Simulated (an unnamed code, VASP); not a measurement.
**One calculation of Ta3N, two programs**

The input INCAR:

```
SYSTEM = Ta3N
PREC = Accurate
ENCUT = 520
EDIFF = 1E-6
ISMEAR = 0
SIGMA = 0.15
LREAL = .False.
LASPH = .True.
NELM = 100
ALGO = Normal
ISIF = 2
LWAVE = .False.
LCHARG = .False.
GGA = PE
NBANDS = 27
```

Contents of KPOINTS:

```
regular mesh
0
Gamma
  18 18 6
  0 0 0
```

File POSCAR:

```
Ta3N
1.0
    3.0217748255      0.0000000000      0.0000000000
   -1.5108874128      2.6169337634      0.0000000000
    0.0000000000      0.0000000000      7.5575881873
Ta N
3 1
Direct
    0.0000000000      0.0000000000      0.5000000000
    0.3333333333      0.6666666667      0.1378693717
    0.6666666667      0.3333333333      0.8264049453
    0.0000000000      0.0000000000      0.0000000000
```

Input for the unnamed code:

```yaml
crystal:
  lattice:
    - [3.0217748255, 0.0, 0.0]
    - [-1.5108874128, 2.6169337634, 0.0]
    - [0.0, 0.0, 7.5575881873]
  atoms:
    - { symbol: Ta, position: [0.0, 0.0, 0.5] }
    - { symbol: Ta, position: [0.3333333333, 0.6666666667, 0.1378693717] }
    - { symbol: Ta, position: [0.6666666667, 0.3333333333, 0.8264049453] }
    - { symbol: "N", position: [0.0, 0.0, 0.0] }
basis:
  ecutwfc: 420
kpoints:
  mp_grid: { grid: [18, 18, 6] }
hamiltonian:
  xc: pbe
scf:
  occupations: { method: gaussian, width: 0.15 }
output:
  forces: true
  stress: true
  eigenvalues: true
```

Alike in both runs: task single point; functional PBE; k mesh 18 × 18 × 6; occupations gaussian, width 0.15 eV; no spin polarisation.

|  | VASP | unnamed code |
| --- | --- | --- |
| version | VASP 6.6.1 | unnamed code |
| potentials or method | VASP PAW PBE potentials, release 64 (Ta_pv, N) | scalar-relativistic, plane waves, PAW |
| plane-wave cutoff (eV) | 520 | 420 |
| valence electrons in the cell | 38 | 44 |

```tsv
	VASP	unnamed code	unnamed code less VASP
gap on the k mesh at the Fermi level (eV)	none	none	-
pressure (GPa)	10.4	9.9	-0.49
traceless stress, the component that is largest in VASP (GPa)	-5.53	-5.52	+0.008
rms of the force components (eV/Å)	1.507	1.481	-0.0259
```

Atom by atom the forces differ by 0.030 eV/Å (rms over components). A gap of «none» marks a metal or a gap that the smearing closes. VASP's potentials hold 38 valence electrons a cell and the unnamed code's 44, so a difference there can come from the potentials and not from the codes.

Neither program's run includes spin-orbit coupling.

Time and hardware:

|  | unnamed code | VASP |
| --- | --- | --- |
| wall time | 6.1 s | not given |
| run on | 1 thread | 1 core |
| processor | AMD EPYC 9R45 (Zen 5) | Intel Xeon 6975P-C (Granite Rapids) |
| launch command | `dft run input.yaml --threads 1 --pin off --max-ram 2560MiB --backend cpu --events-out ev --progress --plain --runs-dir out` | `mpirun -np 1 vasp_std > vasp.out` |

Each time is that of a single run on a shared host, so it is rough. A time includes anything else that the run computed. The unnamed code was a development build.
